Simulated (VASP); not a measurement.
# MgTi7O15 (a cell with a defect) in VASP: single point with PBE

Aim: the single point of MgTi7O15 (a cell with a defect) with PBE.

Program: VASP 6.6.1. These are calculated values, not measurements. Logs are shortened: lines on timing, memory, paths and dates and some standing lists are left out, and cuts for length are marked.

### 1 The cell of the first run

The cell holds a defect, 23 atoms: a = 6.567 Å, b = 6.567 Å, c = 5.927 Å, α = 90.00°, β = 90.00°, γ = 90.00°.

### 2 Single point, PBE

Input file INCAR:

```
PREC = Accurate
ENCUT = 520
EDIFF = 1E-6
ISMEAR = -1
SIGMA = 0.01
LREAL = F
LASPH = T
NELM = 120
ALGO = Normal
ISIF = 2
LWAVE = F
LCHARG = T
GGA = PE
LELF = T
LVHAR = T
NBANDS = 105
GGA_COMPAT = F
```

Input file KPOINTS:

```
Automatic mesh
0
Gamma
  1 1 1
  0.25 0.25 0.25
```

Input file POSCAR:

```
MgTi7O15
1.0
    4.6435389800      4.6435389800      0.0000000000
   -4.6435389800      4.6435389800      0.0000000000
    0.0000000000      0.0000000000      5.9273749100
Ti Mg O
7 1 15
Direct
    0.0045281196      0.4810510926     -0.0105387294
    0.5009371107     -0.0580731638      0.0022649149
   -0.0091006020     -0.0135472105      0.2417517066
   -0.0008660420      0.4830349244      0.4760748296
    0.4860003350      0.0241192118      0.5030118805
   -0.0101416183     -0.0100124065      0.7435601876
    0.5022856511      0.5255099635      0.7129851012
    0.5013191469      0.5019021074      0.2596898329
    0.1939643457      0.4836065789      0.2494957755
    0.6917750694      0.0083011040      0.2447832341
    0.0025406269      0.1853124317      0.0023135031
    0.0013304508      0.7987358383      0.0028332947
    0.5040324869      0.6705059467     -0.0055714377
    0.3102250258      0.0034284196      0.2463299559
    0.8104277828      0.4874557982      0.2483080659
    0.2072939420      0.4902750919      0.7592959899
    0.6949115780      0.0004091707      0.7643390318
    0.0013327120      0.1856475209      0.5051927785
    0.5032612001      0.7121940861      0.5049668775
    0.0017857070      0.7981912106      0.5008087130
    0.5032579699      0.3024757639      0.5123045271
    0.3104845262      0.0069490103      0.7655645322
    0.8008647103      0.4879236526      0.7560864747
```

Potentials or basis: VASP PAW PBE potentials, release 64 (Ti_sv, Mg, O).

Launch:

```
$ cat potpaw_PBE.64/Ti_sv/POTCAR potpaw_PBE.64/Mg/POTCAR potpaw_PBE.64/O/POTCAR > POTCAR
$ mpirun -np 1 vasp_std > vasp.out
```

OUTCAR:

```text
PREC = Accurate
   ENCUT = 520
   EDIFF = 1E-6
   ISMEAR = -1
   LREAL = F
   LASPH = T
   NELM = 120
   ISIF = 2
   GGA = PE

 ion  position               nearest neighbor table
   1  0.005  0.481  0.989-  16 1.91  23 1.92  11 1.94   9 1.98  15 2.00  12 2.09   4 2.88
   2  0.501  0.942  0.002-  13 1.78  22 1.93  17 1.94  14 1.96  10 1.96   8 3.27
   3  0.991  0.986  0.242-  12 1.88  11 1.93  10 1.97  20 1.97  18 2.04  14 2.10
   4  0.999  0.483  0.476-  15 1.83   9 1.85  18 1.96  20 2.07  23 2.11  16 2.17   1 2.88
   5  0.486  0.024  0.503-  21 1.83  14 1.91  22 1.94  10 2.04  19 2.05  17 2.08
   6  0.990  0.990  0.744-  18 1.91  20 1.91  17 1.94  12 1.99  11 2.00  22 2.11
   7  0.502  0.526  0.713-  19 1.74  21 1.89  13 1.92  16 1.97  23 1.99   8 2.69   8 3.24
   8  0.501  0.502  0.260-  13 1.92  21 1.99  19 2.01   9 2.02  15 2.03   7 2.69   7 3.24   2 3.27

   9  0.194  0.484  0.249-   4 1.85   1 1.98   8 2.02
  10  0.692  0.008  0.245-   2 1.96   3 1.97   5 2.04
  11  0.003  0.185  0.002-   3 1.93   1 1.94   6 2.00
  12  0.001  0.799  0.003-   3 1.88   6 1.99   1 2.09
  13  0.504  0.671  0.994-   2 1.78   7 1.92   8 1.92
  14  0.310  0.003  0.246-   5 1.91   2 1.96   3 2.10
  15  0.810  0.487  0.248-   4 1.83   1 2.00   8 2.03
  16  0.207  0.490  0.759-   1 1.91   7 1.97   4 2.17
  17  0.695  0.000  0.764-   2 1.94   6 1.94   5 2.08
  18  0.001  0.186  0.505-   6 1.91   4 1.96   3 2.04
  19  0.503  0.712  0.505-   7 1.74   8 2.01   5 2.05
  20  0.002  0.798  0.501-   6 1.91   3 1.97   4 2.07
  21  0.503  0.302  0.512-   5 1.83   7 1.89   8 1.99
  22  0.310  0.007  0.766-   2 1.93   5 1.94   6 2.11
  23  0.801  0.488  0.756-   1 1.92   7 1.99   4 2.11

  LATTYP: Found a simple tetragonal cell.
 ALAT       =     6.5669558029
 C/A-ratio  =     0.9026061828

  Lattice vectors:

 A1 = (   4.6435389800,   4.6435389800,   0.0000000000)
 A2 = (  -4.6435389800,   4.6435389800,   0.0000000000)
 A3 = (   0.0000000000,   0.0000000000,   5.9273749100)

Analysis of symmetry for initial positions (statically):
=====================================================================
 Subroutine PRICEL returns:
 Original cell was already a primitive cell.

 Routine SETGRP: Setting up the symmetry group for a
 simple tetragonal supercell.

 Subroutine GETGRP returns: Found  1 space group operations
 (whereof  1 operations were pure point group operations)
 out of a pool of 16 trial point group operations.

The static configuration has the point symmetry C_1 .

Analysis of symmetry for dynamics (positions and initial velocities):
=====================================================================
 Subroutine PRICEL returns:
 Original cell was already a primitive cell.

 Routine SETGRP: Setting up the symmetry group for a
 simple tetragonal supercell.

 Subroutine GETGRP returns: Found  1 space group operations
 (whereof  1 operations were pure point group operations)
 out of a pool of 16 trial point group operations.

The dynamic configuration has the point symmetry C_1 .

 Subroutine INISYM returns: Found  1 space group operations
 (whereof  1 operations are pure point group operations),
 and found     1 'primitive' translations

----------------------------------------------------------------------------------------

                                     Primitive cell

  volume of cell :     255.6175

  direct lattice vectors                    reciprocal lattice vectors
     4.643538980  4.643538980  0.000000000     0.107676495  0.107676495  0.000000000
    -4.643538980  4.643538980  0.000000000    -0.107676495  0.107676495  0.000000000
     0.000000000  0.000000000  5.927374910     0.000000000  0.000000000  0.168708748

  length of vectors
     6.566955803  6.566955803  5.927374910     0.152277559  0.152277559  0.168708748

  position of ions in fractional coordinates (direct lattice)
     0.004528120  0.481051093  0.989461271
     0.500937111  0.941926836  0.002264915
     0.990899398  0.986452789  0.241751707
     0.999133958  0.483034924  0.476074830
     0.486000335  0.024119212  0.503011880
     0.989858382  0.989987593  0.743560188
[... 15 lines left out ...]
     0.310484526  0.006949010  0.765564532
     0.800864710  0.487923653  0.756086475

  ion indices of the primitive-cell ions
   primitive index   ion index
                 1           1
                 2           2
                 3           3
                 4           4
                 5           5
                 6           6
[... 15 lines left out ...]
                22          22
                23          23

----------------------------------------------------------------------------------------

 KPOINTS: Automatic mesh

Automatic generation of k-mesh.
 Grid dimensions read from file:
 generate k-points for:    1    1    1

 Generating k-lattice:

  Cartesian coordinates                     Fractional coordinates (reciprocal lattice)
     0.107676495  0.107676495  0.000000000     1.000000000  0.000000000  0.000000000
    -0.107676495  0.107676495  0.000000000     0.000000000  1.000000000  0.000000000
     0.000000000  0.000000000  0.168708748     0.000000000  0.000000000  1.000000000

  Length of vectors
     0.152277559  0.152277559  0.168708748

  Shift w.r.t. Gamma in fractional coordinates (k-lattice)
     0.250000000  0.250000000  0.250000000

 Subroutine IBZKPT returns following result:
 ===========================================

 Found      4 irreducible k-points:

 Following reciprocal coordinates:
            Coordinates               Weight
  0.250000  0.250000  0.250000      2.000000
 -0.250000  0.250000  0.250000      2.000000
 -0.250000 -0.250000  0.250000      2.000000
  0.250000 -0.250000  0.250000      2.000000
   k-points           NKPTS =      4   k-points in BZ     NKDIM =      4   number of bands    NBANDS=    105
   number of dos      NEDOS =    301   number of ions     NIONS =     23
   total plane-waves  NPLWV = 120000
   dimension x,y,z NGX =    50 NGY =   50 NGZ =   48
   dimension x,y,z NGXF=   100 NGYF=  100 NGZF=   96
   ions per type =               7   1  15
   NGX,Y,Z   is equivalent  to a cutoff of  12.66, 12.66, 13.46 a.u.
   NGXF,Y,Z  is equivalent  to a cutoff of  25.32, 25.32, 26.93 a.u.
 SYSTEM =  unknown system
   PREC   = accura    normal or accurate (medium, high low for compatibility)
   ISTART =      0    job   : 0-new  1-cont  2-samecut
   ICHARG =      2    charge: 1-file 2-atom 10-const
   ISPIN  =      1    spin polarized calculation?
   LNONCOLLINEAR =      F non collinear calculations
   LSORBIT =      F    spin-orbit coupling
   LASPH  =      T    aspherical Exc in radial PAW
   ENCUT  =  520.0 eV  38.22 Ry    6.18 a.u.  12.21 12.21 11.02*2*pi/ulx,y,z
   NELM   =    120;   NELMIN=  2; NELMDL= -5     # of ELM steps
   EDIFF  = 0.1E-05   stopping-criterion for ELM
   LREAL  =      F    real-space projection
   EDIFFG = 0.1E-04   stopping-criterion for IOM
   NSW    =      0    number of steps for IOM
   IBRION =     -1    ionic relax: 0-MD 1-quasi-New 2-CG
   NFREE  =      0    steps in history (QN), initial steepest desc. (CG)
   ISIF   =      2    stress and relaxation
   ISYM   =      2    0-nonsym 1-usesym 2-fastsym
   POTIM  = 0.5000    time-step for ionic-motion
   TEBEG  =    0.0;   TEEND  =   0.0 temperature during run
   PSTRESS=    0.0 pullay stress
   NELECT =     176.0000    total number of electrons
   NUPDOWN=      -1.0000    fix difference up-down
   EMIN   =  10.00;   EMAX   =-10.00  energy-range for DOS
   EFERMI =   0.00;   METHOD = LEGACY
   ISMEAR =    -1;   SIGMA  =   0.01  broadening in eV -4-tet -1-fermi 0-gaus
   EFERMI_NEDOS =   21; number of points for ismear=-14 and -15
   IALGO  =     38    algorithm
   IMIX   =      4    mixing-type and parameters
     AMIX     =   0.40;   BMIX     =  1.00
     AMIX_MAG =   1.60;   BMIX_MAG =  1.00
  volume/ion in A,a.u.               =      11.11        75.00
  Fermi-wavevector in a.u.,A,eV,Ry     =   1.445602  2.731792 28.432996  2.089766
  Thomas-Fermi vector in A             =   2.563766
   LORBIT       =      0    0 simple, 1 ext, 2 COOP (PROOUT), +10 PAW based schemes
   GGA     = PE    functional components
   LHFCALC =     F    Hartree Fock is set to
   AEXX    =    0.0000 exact exchange contribution
   IVDW    =     0    specifies the selected vdW correction
   LEPSILON=     F    determine dielectric tensor
   LRPA    =     F    only Hartree local field effects (RPA)
 non-spin polarized calculation
  energy-cutoff  :      520.00
  volume of cell :      255.62
 maximum number of plane-waves:      6869
 NGX is ok and might be reduce to    50
   NGX = 25   NGY = 25   NGZ = 23

 number of electron     176.0000007 magnetization

 Free energy of the ion-electron system (eV)
  ---------------------------------------------------
  ext. energy  EPLUGINS =         0.00000000
  ---------------------------------------------------
  free energy    TOTEN  =      -198.81532156 eV

  energy without entropy =     -198.81532156  energy(sigma->0) =     -198.81532156

 E-fermi :   3.9390     XC(G=0): -10.8759

 val. band max:        3.6374754498   @ k =  -0.2500  -0.2500   0.2500
 cond. band min:       6.3379412584   @ k =  -0.2500  -0.2500   0.2500
 fundamental gap:      2.7004658086
 Fermi energy:         3.9390260962

 k-point     1 :       0.2500    0.2500    0.2500
  band No.  band energies     occupation
      1     -52.8884      2.00000
      2     -52.8313      2.00000
      3     -52.7975      2.00000
      4     -52.7410      2.00000
      5     -52.5831      2.00000
      6     -52.5413      2.00000
[... 92 lines left out ...]
     99       7.2134      0.00000
    100       7.2593      0.00000

 k-point     2 :      -0.2500    0.2500    0.2500
  band No.  band energies     occupation
      1     -52.8884      2.00000
      2     -52.8313      2.00000
      3     -52.7975      2.00000
      4     -52.7410      2.00000
      5     -52.5831      2.00000
      6     -52.5413      2.00000
[... 92 lines left out ...]
     99       7.2284      0.00000
    100       7.2838      0.00000

 k-point     3 :      -0.2500   -0.2500    0.2500
  band No.  band energies     occupation
      1     -52.8884      2.00000
      2     -52.8313      2.00000
      3     -52.7975      2.00000
      4     -52.7410      2.00000
      5     -52.5831      2.00000
      6     -52.5413      2.00000
[... 92 lines left out ...]
     99       7.2039      0.00000
    100       7.2365      0.00000

 k-point     4 :       0.2500   -0.2500    0.2500
  band No.  band energies     occupation
      1     -52.8884      2.00000
      2     -52.8313      2.00000
      3     -52.7975      2.00000
      4     -52.7410      2.00000
      5     -52.5831      2.00000
      6     -52.5413      2.00000
[... 92 lines left out ...]
     99       7.2118      0.00000
    100       7.2646      0.00000
 [bands above 100 left out]

------------------------ aborting loop because EDIFF is reached ----------------------------------------

  FORCE on cell =-STRESS in cart. coord.  units (eV):
  Direction    XX          YY          ZZ          XY          YZ          ZX
  --------------------------------------------------------------------------------------
  -------------------------------------------------------------------------------------
  Total        4.6792181      5.1261018      7.4593335     -5.9523738     -0.1482554      0.1722771
  in kB       29.3287318     32.1297407     46.7541347    -37.3087069     -0.9292458      1.0798104
  external PRESSURE =      36.0708691 kB  Pullay stress =       0.0000000 kB

 VOLUME and BASIS-vectors are now :
 -----------------------------------------------------------------------------
  energy-cutoff  :      520.00
  volume of cell :      255.62
      direct lattice vectors                 reciprocal lattice vectors
     4.643538980  4.643538980  0.000000000     0.107676495  0.107676495  0.000000000
    -4.643538980  4.643538980  0.000000000    -0.107676495  0.107676495  0.000000000
     0.000000000  0.000000000  5.927374910     0.000000000  0.000000000  0.168708748

 POSITION                                       TOTAL-FORCE (eV/Angst)
 -----------------------------------------------------------------------------------
     -2.21275      2.25481      5.86491        -0.082120      0.139428      0.017027
     -2.04775      6.69999      0.01342        -0.072332      0.085982      0.088011
      0.02065      9.18191      1.43295        -0.043397      0.111386      0.105361
      2.39653      6.88251      2.82187        -0.070007      0.169200      0.152063
      2.14476      2.36876      2.98154         0.044515      0.047799      0.054639
     -0.00060      9.19349      4.40736         0.010378      0.135843      0.130396
[... 15 lines left out ...]
      1.40948      1.47402      4.53779         0.007553     -0.073429     -0.069991
      1.45315      5.98454      4.48161        -0.026472     -0.020075      0.027114
 -----------------------------------------------------------------------------------
    total drift:                                0.000540      0.001577      0.000246

  FREE ENERGIE OF THE ION-ELECTRON SYSTEM (eV)
  ---------------------------------------------------
  free  energy   TOTEN  =      -198.8153215581 eV

  energy  without entropy=     -198.8153215581  energy(sigma->0) =     -198.81532156
```

Run time: 3.6 min. Hardware: 1 thread of Intel Xeon 8481C, shared host; peak memory 0.37 GiB.

Results:

| Property | Result |
| --- | --- |
| Free energy | -198.8153 eV |
| Pressure | 3.6 GPa |
| Largest force | 0.238 eV/Å |
| Band gap on the k mesh | 2.70 eV |

Forces in eV/Å, atoms in the order of the input:
```
Ti  -0.082  0.139  0.017
Ti  -0.072  0.086  0.088
Ti  -0.043  0.111  0.105
Ti  -0.070  0.169  0.152
Ti   0.045  0.048  0.055
Ti   0.010  0.136  0.130
Ti   0.074  0.026  0.052
Mg   0.012  0.022  0.008
O    0.045  0.070 -0.036
O    0.070 -0.050 -0.056
O    0.041 -0.093 -0.075
O    0.107 -0.098 -0.039
O    0.062 -0.086  0.046
O   -0.077 -0.038 -0.075
O   -0.048 -0.180 -0.033
O    0.023 -0.068 -0.072
O   -0.102  0.023 -0.068
O    0.054 -0.062 -0.092
O   -0.058  0.028 -0.086
O    0.038 -0.073  0.006
O   -0.008 -0.016  0.016
O    0.008 -0.073 -0.070
O   -0.026 -0.020  0.027
```

Stress tensor (GPa, compression positive):
```
 2.93 -3.73  0.11
-3.73  3.21 -0.09
 0.11 -0.09  4.68
```
